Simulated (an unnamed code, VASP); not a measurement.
# CoSi in VASP and in the unnamed code

The input INCAR:

```
PREC = Accurate
ENCUT = 690
EDIFF = 1E-6
ISMEAR = 0
SIGMA = 0.1
LREAL = F
LASPH = T
NELM = 200
ALGO = Normal
ISIF = 2
LWAVE = F
LCHARG = F
LMAXMIX = 4
LDAU = T
LDAUTYPE = 2
LDAUL = 2 -1
LDAUU = 6.6 0
LDAUJ = 0 0
LDAUPRINT = 1
GGA = PE
NBANDS = 18
GGA_COMPAT = F
```

The input KPOINTS:

```
regular mesh
0
Gamma
  2 2 2
```

The input POSCAR:

```
CoSi
1.0
    0.0000000000      2.6825000000      2.6825000000
    2.6825000000      0.0000000000      2.6825000000
    2.6825000000      2.6825000000      0.0000000000
Co Si
1 1
Direct
    0.0000000000      0.0000000000      0.0000000000
    0.2500000000      0.2500000000      0.2500000000
```

Input for the unnamed code:

```yaml
crystal:
  lattice:
    - [0.0, 2.6825, 2.6825]
    - [2.6825, 0.0, 2.6825]
    - [2.6825, 2.6825, 0.0]
  atoms:
    - { symbol: Co, position: [0.0, 0.0, 0.0] }
    - { symbol: Si, position: [0.25, 0.25, 0.25] }
basis:
  ecutwfc: 420
kpoints:
  mp_grid: { grid: [2, 2, 2] }
hamiltonian:
  xc: pbe
  hubbard: { sites: [{ species: Co, l: d, u_eff: 6.6 }] }
scf:
  occupations: { method: gaussian, width: 0.1 }
output:
  forces: true
  stress: true
  eigenvalues: true
```

Alike in both runs: task single point; functional PBE; k mesh 2 × 2 × 2; occupations gaussian, width 0.1 eV; no spin polarisation; Hubbard terms Co d U = 6.6 eV.

```csv
,VASP,unnamed code
version,VASP 6.6.1,unnamed code
potentials or method,"VASP PAW PBE potentials, release 64 (Co_sv, Si)","scalar-relativistic, plane waves, PAW"
plane-wave cutoff (eV),690,420
valence electrons in the cell,21,21
```

The unnamed code gave:

| Quantity | Value |
| --- | --- |
| gap on the k mesh at the Fermi level (eV) | none |
| pressure (GPa) | -14.4 |

Problem. Which values does VASP return?

Solution. gap on the k mesh at the Fermi level (eV): none; pressure (GPa): -9.5.

The programs project onto different local orbitals, so the same U acts differently, and such runs can settle in different states. A gap of «none» marks a metal or a gap that the smearing closes. The unnamed code's warnings: filled band counts differ across k points.

The k mesh is coarse, so the values compare programs but aren't converged.

Run times:

|  | VASP | unnamed code |
| --- | --- | --- |
| wall time | not given | 2.6 s |
| run on | 1 core | 1 thread |
| processor | AMD EPYC 7R13 (Zen 3) | not recorded |
| launch command | `mpirun -np 1 vasp_std > vasp.out` | `dft run input.yaml --threads 1 --pin off --max-ram 1331MiB --backend cpu --events-out ev --progress --plain --runs-dir out` |

Each time is that of a single run on a host shared with other jobs, which can slow it. A time includes anything else that the run computed. The unnamed code was a development build.
